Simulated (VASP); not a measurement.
Crystal: Zr.

```
Zr
1.0
    -1.78744    1.78744    1.78744
     1.78744   -1.78744    1.78744
     1.78744    1.78744   -1.78744
Zr
1
Direct
  0.00000 0.00000 0.00000
```

Program: VASP 6.6.1. Alike in all runs: no spin polarisation; cell as given; k mesh 16 × 16 × 16; cutoff (eV) 520; smearing fermi-dirac 0.05 eV.

Problem. Order these runs on this cell by their pressure, lowest first.
A. level PBE; potentials or basis VASP PAW PBE potentials, release 64 (Zr_sv)
B. level LDA; potentials or basis VASP PAW LDA potentials, release 64 (Zr_sv)
C. level PBEsol; potentials or basis VASP PAW PBE potentials, release 64 (Zr_sv)

Solution. B (-6.7 GPa), C (-3.8 GPa), A (0.0 GPa).

Caveats: the PAW data sets were made with another functional, which shifts forces and pressure a little (some runs).

Time and hardware: 3 timed runs behind this took 19 to 22 s of wall time each, on one MPI rank of Intel Xeon Platinum 8488C (Sapphire Rapids). Among them: PBE single point, 19 s. The hosts were shared with other jobs, which can slow a run.
